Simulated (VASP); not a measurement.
# FrBr (F-43m) in VASP: notebook, part 2 of 2

VASP 6.6.1. Earlier steps stand in the parts before.

### 3 Single point, PBE (86.57 Å³/atom)

This run uses another cell than the first one, of 86.57 Å³/atom.

Contents of INCAR:

```
SYSTEM = FrBr
ALGO = Normal ; EDIFF = 1E-6
ENCUT = 500 ; GGA = PE
GGA_COMPAT = .FALSE. ; ISIF = 2
ISMEAR = 0 ; LASPH = .TRUE.
LCHARG = .FALSE. ; LREAL = .FALSE.
LWAVE = .FALSE. ; NBANDS = 15
NELM = 120 ; PREC = Accurate
SIGMA = 0.05
```

Contents of KPOINTS:

```
k-points
0
G
  4 4 4
  0 0 0
```

Contents of POSCAR:

```
FrBr
1.0
    0.0000000000      4.4237157299      4.4237157299
    4.4237157299      0.0000000000      4.4237157299
    4.4237157299      4.4237157299      0.0000000000
Fr Br
1 1
Direct
    0.0000000000      0.0000000000      0.0000000000
    0.2500000000      0.2500000000      0.2500000000
```

Potentials or basis: VASP PAW PBE potentials, release 64 (Fr_sv, Br).

Launch:

```console
cat potpaw_PBE.64/Fr_sv/POTCAR potpaw_PBE.64/Br/POTCAR > POTCAR
mpirun -np 1 vasp_std > vasp.out
```

OUTCAR:

```text
SYSTEM = FrBr
   EDIFF = 1E-6
   ENCUT = 500
   GGA = PE
   ISIF = 2
   ISMEAR = 0
   LASPH = .TRUE.
   LREAL = .FALSE.
   NELM = 120
   PREC = Accurate

 ion  position               nearest neighbor table
   1  0.000  0.000  0.000-
   2  0.250  0.250  0.250-

  LATTYP: Found a face centered cubic cell.
 ALAT       =     8.8474314598

  Lattice vectors:

 A1 = (   0.0000000000,   4.4237157299,   4.4237157299)
 A2 = (   4.4237157299,   0.0000000000,   4.4237157299)
 A3 = (   4.4237157299,   4.4237157299,   0.0000000000)

Analysis of symmetry for initial positions (statically):
=====================================================================
 Subroutine PRICEL returns:
 Original cell was already a primitive cell.

 Routine SETGRP: Setting up the symmetry group for a
 face centered cubic supercell.

 Subroutine GETGRP returns: Found 24 space group operations
 (whereof 24 operations were pure point group operations)
 out of a pool of 48 trial point group operations.

The static configuration has the point symmetry T_d .

Analysis of symmetry for dynamics (positions and initial velocities):
=====================================================================
 Subroutine PRICEL returns:
 Original cell was already a primitive cell.

 Routine SETGRP: Setting up the symmetry group for a
 face centered cubic supercell.

 Subroutine GETGRP returns: Found 24 space group operations
 (whereof 24 operations were pure point group operations)
 out of a pool of 48 trial point group operations.

The dynamic configuration has the point symmetry T_d .

 Subroutine INISYM returns: Found 24 space group operations
 (whereof 24 operations are pure point group operations),
 and found     1 'primitive' translations

----------------------------------------------------------------------------------------

                                     Primitive cell

  volume of cell :     173.1377

  direct lattice vectors                    reciprocal lattice vectors
     0.000000000  4.423715730  4.423715730    -0.113027154  0.113027154  0.113027154
     4.423715730  0.000000000  4.423715730     0.113027154 -0.113027154  0.113027154
     4.423715730  4.423715730  0.000000000     0.113027154  0.113027154 -0.113027154

  length of vectors
     6.256078781  6.256078781  6.256078781     0.195768774  0.195768774  0.195768774

  position of ions in fractional coordinates (direct lattice)
     0.000000000  0.000000000  0.000000000
     0.250000000  0.250000000  0.250000000

  ion indices of the primitive-cell ions
   primitive index   ion index
                 1           1
                 2           2

----------------------------------------------------------------------------------------

 KPOINTS: k-points

Automatic generation of k-mesh.
 Grid dimensions read from file:
 generate k-points for:    4    4    4

 Generating k-lattice:

  Cartesian coordinates                     Fractional coordinates (reciprocal lattice)
    -0.028256789  0.028256789  0.028256789     0.250000000  0.000000000  0.000000000
     0.028256789 -0.028256789  0.028256789     0.000000000  0.250000000  0.000000000
     0.028256789  0.028256789 -0.028256789     0.000000000  0.000000000  0.250000000

  Length of vectors
     0.048942193  0.048942193  0.048942193

  Shift w.r.t. Gamma in fractional coordinates (k-lattice)
     0.000000000  0.000000000  0.000000000

 Subroutine IBZKPT returns following result:
 ===========================================

 Found      8 irreducible k-points:

 Following reciprocal coordinates:
            Coordinates               Weight
  0.000000  0.000000  0.000000      1.000000
  0.250000  0.000000  0.000000      8.000000
  0.500000  0.000000  0.000000      4.000000
  0.250000  0.250000  0.000000      6.000000
  0.500000  0.250000  0.000000     24.000000
 -0.250000  0.250000  0.000000     12.000000
  0.500000  0.500000  0.000000      3.000000
 -0.250000  0.500000  0.250000      6.000000
   k-points           NKPTS =      8   k-points in BZ     NKDIM =      8   number of bands    NBANDS=     15
   number of dos      NEDOS =    301   number of ions     NIONS =      2
   total plane-waves  NPLWV = 110592
   dimension x,y,z NGX =    48 NGY =   48 NGZ =   48
   dimension x,y,z NGXF=    96 NGYF=   96 NGZF=   96
   ions per type =               1   1
   NGX,Y,Z   is equivalent  to a cutoff of  12.76, 12.76, 12.76 a.u.
   NGXF,Y,Z  is equivalent  to a cutoff of  25.51, 25.51, 25.51 a.u.
 SYSTEM =  FrBr
   PREC   = accura    normal or accurate (medium, high low for compatibility)
   ISTART =      0    job   : 0-new  1-cont  2-samecut
   ICHARG =      2    charge: 1-file 2-atom 10-const
   ISPIN  =      1    spin polarized calculation?
   LNONCOLLINEAR =      F non collinear calculations
   LSORBIT =      F    spin-orbit coupling
   LASPH  =      T    aspherical Exc in radial PAW
   ENCUT  =  500.0 eV  36.75 Ry    6.06 a.u.  11.41 11.41 11.41*2*pi/ulx,y,z
   NELM   =    120;   NELMIN=  2; NELMDL= -5     # of ELM steps
   EDIFF  = 0.1E-05   stopping-criterion for ELM
   LREAL  =      F    real-space projection
   EDIFFG = 0.1E-04   stopping-criterion for IOM
   NSW    =      0    number of steps for IOM
   IBRION =     -1    ionic relax: 0-MD 1-quasi-New 2-CG
   NFREE  =      0    steps in history (QN), initial steepest desc. (CG)
   ISIF   =      2    stress and relaxation
   ISYM   =      2    0-nonsym 1-usesym 2-fastsym
   POTIM  = 0.5000    time-step for ionic-motion
   TEBEG  =    0.0;   TEEND  =   0.0 temperature during run
   PSTRESS=    0.0 pullay stress
   NELECT =      16.0000    total number of electrons
   NUPDOWN=      -1.0000    fix difference up-down
   EMIN   =  10.00;   EMAX   =-10.00  energy-range for DOS
[... 5 lines left out ...]
     AMIX     =   0.40;   BMIX     =  1.00
     AMIX_MAG =   1.60;   BMIX_MAG =  1.00
  volume/ion in A,a.u.               =      86.57       584.20
  Fermi-wavevector in a.u.,A,eV,Ry     =   0.740146  1.398674  7.453498  0.547817
  Thomas-Fermi vector in A             =   1.834479
   LORBIT       =      0    0 simple, 1 ext, 2 COOP (PROOUT), +10 PAW based schemes
   GGA     = PE    functional components
   LHFCALC =     F    Hartree Fock is set to
   AEXX    =    0.0000 exact exchange contribution
   IVDW    =     0    specifies the selected vdW correction
   LEPSILON=     F    determine dielectric tensor
   LRPA    =     F    only Hartree local field effects (RPA)
 non-spin polarized calculation
 Gauss-broadening in eV      SIGMA  =   0.05
  energy-cutoff  :      500.00
  volume of cell :      173.14
 maximum number of plane-waves:      4477
 NGX is ok and might be reduce to    48
   NGX = 23   NGY = 23   NGZ = 23

 number of electron      15.9999998 magnetization

 Free energy of the ion-electron system (eV)
  ---------------------------------------------------
  ext. energy  EPLUGINS =         0.00000000
  ---------------------------------------------------
  free energy    TOTEN  =        -5.60031662 eV

  energy without entropy =       -5.60031662  energy(sigma->0) =       -5.60031662

 E-fermi :  -2.6458     XC(G=0):  -5.0911

 val. band max:       -2.9404188009   @ k =  -0.2500   0.5000   0.2500
 cond. band min:       0.5093707567   @ k =   0.0000   0.0000   0.0000
 fundamental gap:      3.4497895576
 Fermi energy:        -2.6458064829

 k-point     1 :       0.0000    0.0000    0.0000
  band No.  band energies     occupation
      1     -24.9735      2.00000
      2     -14.7829      2.00000
      3      -8.7319      2.00000
      4      -8.7319      2.00000
      5      -8.7319      2.00000
      6      -3.0544      2.00000
      7      -3.0544      2.00000
      8      -3.0544      2.00000
      9       0.5094      0.00000
     10       3.9750      0.00000
     11       3.9750      0.00000
     12       4.4760      0.00000
     13       4.4760      0.00000
     14       4.4760      0.00000
     15       6.0175      0.00000
[... 109 lines left out ...]
 k-point     8 :      -0.2500    0.5000    0.2500
  band No.  band energies     occupation
      1     -24.9723      2.00000
      2     -14.7947      2.00000
      3      -8.7827      2.00000
      4      -8.7685      2.00000
      5      -8.7038      2.00000
      6      -3.1522      2.00000
      7      -3.0011      2.00000
      8      -2.9404      2.00000
      9       2.4480      0.00000
     10       2.7893      0.00000
     11       3.5568      0.00000
     12       4.1923      0.00000
     13       4.3797      0.00000
     14       4.6303      0.00000
     15       5.3298      0.00000

------------------------ aborting loop because EDIFF is reached ----------------------------------------

  FORCE on cell =-STRESS in cart. coord.  units (eV):
  Direction    XX          YY          ZZ          XY          YZ          ZX
  --------------------------------------------------------------------------------------
  -------------------------------------------------------------------------------------
  Total       -0.8138844     -0.8138844     -0.8138844      0.0000000     -0.0000000     -0.0000000
  in kB       -7.5315034     -7.5315034     -7.5315034      0.0000000     -0.0000000     -0.0000000
  external PRESSURE =      -7.5315034 kB  Pullay stress =       0.0000000 kB

 VOLUME and BASIS-vectors are now :
 -----------------------------------------------------------------------------
  energy-cutoff  :      500.00
  volume of cell :      173.14
      direct lattice vectors                 reciprocal lattice vectors
     0.000000000  4.423715730  4.423715730    -0.113027154  0.113027154  0.113027154
     4.423715730  0.000000000  4.423715730     0.113027154 -0.113027154  0.113027154
     4.423715730  4.423715730  0.000000000     0.113027154  0.113027154 -0.113027154

 POSITION                                       TOTAL-FORCE (eV/Angst)
 -----------------------------------------------------------------------------------
      0.00000      0.00000      0.00000        -0.000000     -0.000000     -0.000000
      2.21186      2.21186      2.21186         0.000000      0.000000      0.000000
 -----------------------------------------------------------------------------------
    total drift:                               -0.000000     -0.000000     -0.000000

  FREE ENERGIE OF THE ION-ELECTRON SYSTEM (eV)
  ---------------------------------------------------
  free  energy   TOTEN  =        -5.6003166182 eV

  energy  without entropy=       -5.6003166182  energy(sigma->0) =       -5.60031662
```

It took 22 s on 1 thread of Intel Xeon 6975P-C (Granite Rapids), shared host; peak memory 0.32 GiB.

What came out:

```yaml
Free_energy: -5.6003 eV
Pressure: -0.8 GPa
Band_gap_on_the_k_mesh: 3.45 eV (least direct gap 3.56 eV)
```

Caveat: spin-orbit coupling is left out, which moves the levels of the heavy elements.

### 4 Single point, PBE

This run uses another cell than the first one, of 72.94 Å³/atom.

Contents of INCAR:

```
SYSTEM = FrBr
ALGO = Normal
EDIFF = 1E-6
ENCUT = 500
GGA = PE
GGA_COMPAT = .FALSE.
ISIF = 2
ISMEAR = 0
LASPH = .TRUE.
LCHARG = .TRUE.
LELF = .TRUE.
LREAL = .FALSE.
LVHAR = .TRUE.
LWAVE = .FALSE.
NBANDS = 15
NELM = 120
PREC = Accurate
SIGMA = 0.05
```

Contents of KPOINTS:

```
k-points
0
G
  6 6 6
  0 0 0
```

Contents of POSCAR:

```
FrBr
1.0
    0.0000000000      4.1782790457      4.1782790457
    4.1782790457      0.0000000000      4.1782790457
    4.1782790457      4.1782790457      0.0000000000
Fr Br
1 1
Direct
    0.0000000000      0.0000000000      0.0000000000
    0.2500000000      0.2500000000      0.2500000000
```

Launch:

```console
cat potpaw_PBE.64/Fr_sv/POTCAR potpaw_PBE.64/Br/POTCAR > POTCAR
mpirun -np 1 vasp_std > vasp.out
```

Wall time 34 s (1 thread of Intel Xeon 6975P-C (Granite Rapids), shared host); peak memory 0.34 GiB.

The run converged. Its results:

```
Free energy            : -5.6757 eV
Pressure               : 0.0 GPa
Band gap on the k mesh : 3.63 eV (least direct gap 3.85 eV)
```

Levels at points of the mesh, in eV from the valence-band top:
| k point | band 5 | band 6 | band 7 | band 8 | band 9 | band 10 | band 11 | band 12 |
| --- | --- | --- | --- | --- | --- | --- | --- | --- |
| (0.00, 0.00, 0.00) | -5.43 | -0.22 | -0.22 | -0.22 | 3.63 | 7.21 | 7.21 | 7.91 |
| (0.50, 0.00, 0.00) | -5.46 | -0.24 | -0.13 | -0.13 | 5.43 | 6.06 | 6.94 | 6.94 |
| (0.50, 0.50, 0.00) | -5.39 | -0.43 | 0.00 | 0.00 | 5.55 | 5.88 | 7.49 | 7.99 |

Caveat: spin-orbit coupling is left out, which moves the levels of the heavy elements. A k mesh can miss the band edges.

### 5 The runs side by side

| cell | k mesh | gap on the mesh (eV) | pressure (GPa) |
| --- | --- | --- | --- |
| a = 6.267 Å, angles 60.0°, 2 atoms | 4 × 4 × 4 | 3.44 | -0.8 |
| a = 6.256 Å, angles 60.0°, 2 atoms | 4 × 4 × 4 | 3.45 | -0.8 |
| a = 5.909 Å, angles 60.0°, 2 atoms | 6 × 6 × 6 | 3.63 | 0.0 |

Alike in all rows: task single point; level PBE; potentials or basis VASP PAW PBE potentials, release 64 (Fr_sv, Br); no spin polarisation; cutoff (eV) 500; smearing gaussian 0.05 eV.

Caveats: spin-orbit coupling is left out, which moves the levels of the heavy elements.

Total energies depend on the potentials used, so only differences within one code and one set of settings carry meaning.
